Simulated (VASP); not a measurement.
A run of VASP 6.6.1:

File INCAR:

```
  ALGO = Normal
  DIPOL = 0.5 0.5 0.294
  EDIFF = 1E-7
  EDIFFG = -0.005
  ENCUT = 600
  GGA = PS
  IBRION = 2
  IDIPOL = 3
  ISIF = 3
  ISMEAR = -1
  LASPH = T
  LCHARG = F
  LDIPOL = T
  LREAL = F
  LWAVE = F
  NELM = 60
  NSW = 80
  PREC = Accurate
  SIGMA = 0.02
```

KPOINTS

```
k-points
0
Gamma
  6 6 1
```

Contents of POSCAR:

```
SrCl2
1.0
    4.4503496037      0.0000000000      0.0000000000
   -2.2251748019      3.8541158126      0.0000000000
    0.0000000000      0.0000000000     30.6433977160
Sr Cl
1 2
Direct
    0.0000000000      0.0000000000      0.2937011125
    0.3333333333      0.6666666667      0.3393436114
    0.6666666667      0.3333333333      0.2480586136
```

Potentials or basis: VASP PAW PBE potentials, release 64 (Sr_sv, Cl).

Command:

```console
$ cat potpaw_PBE.64/Sr_sv/POTCAR potpaw_PBE.64/Cl/POTCAR > POTCAR
$ mpirun -np 1 vasp_std > vasp.out
```

Hardware: 1 thread of Intel(R) Xeon(R) 6975P-C (Granite Rapids), on a shared host.

Question: How long does it take, and how much memory?

Answer: It took 5.3 min on 1 thread of Intel(R) Xeon(R) 6975P-C (Granite Rapids) (shared host), peak memory 0.74 GiB. Counts: scf iterations 66, k points 7, ion steps 5.
